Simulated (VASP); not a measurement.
A run of VASP 6.6.1 is set up as follows.

File INCAR:

```
  ALGO = Normal
  DIPOL = 0.5 0.5 0.252
  EDIFF = 1E-7
  EDIFFG = -0.025
  ENCUT = 450
  GGA = PE
  GGA_COMPAT = False
  IBRION = 2
  IDIPOL = 3
  ISIF = 2
  ISMEAR = 0
  ISPIN = 2
  IVDW = 12
  LASPH = True
  LCHARG = False
  LDIPOL = True
  LORBIT = 11
  LREAL = False
  LWAVE = False
  MAGMOM = 0 0 1
  NELM = 200
  NELMDL = -8
  NELMIN = 4
  NSW = 36
  PREC = Accurate
  SIGMA = 0.05
```

File KPOINTS:

```
k-points
0
Gamma
  6 6 1
```

Contents of POSCAR:

```
SnGeH
1.0
    4.3384064002      0.0000000000      0.0000000000
   -2.1692032001      3.7571701546      0.0000000000
    0.0000000000      0.0000000000     16.2770937328
Ge Sn H
1 1 1
Selective dynamics
Direct
    0.3333333333      0.6666666667      0.2934856683  F F F
    0.6666666667      0.3333333333      0.2457441154  F F F
    1.0000000000      1.0000000000      0.2169430059  F F T
```

Potentials or basis: VASP PAW PBE potentials, release 64 (Ge_d, Sn_d, H).

Run with:

```bash
$ cat potpaw_PBE.64/Ge_d/POTCAR potpaw_PBE.64/Sn_d/POTCAR potpaw_PBE.64/H/POTCAR > POTCAR
$ mpirun -np 1 vasp_std > vasp.out
```

Estimate the net moment.

0.00 μB per cell.

Predict the dispersion energy per atom.

-0.140 eV.

Estimate the energy gained by relaxing.

84.7 meV/atom.

The path:
```tsv
step	energy change (eV)	largest force on free atoms (eV/Å)	pressure (GPa)
1	0.0000	0.1484	0.11
2	-0.0010	0.1476	0.09
3	-0.0173	0.3760	-0.10
4	-0.0393	0.3874	0.12
5	-0.0709	0.3463	0.18
6	-0.1320	0.3664	0.19
7	-0.2261	0.1772	0.23
8	-0.2089	0.2533	0.15
9	-0.2540	0.0186	0.22
```

Run time: the PBE+D3(BJ) relaxation behind this (3 atoms in its input) took 95 min of wall time on one MPI rank of Intel Xeon 8259CL. The host was shared with other jobs, which can slow a run.
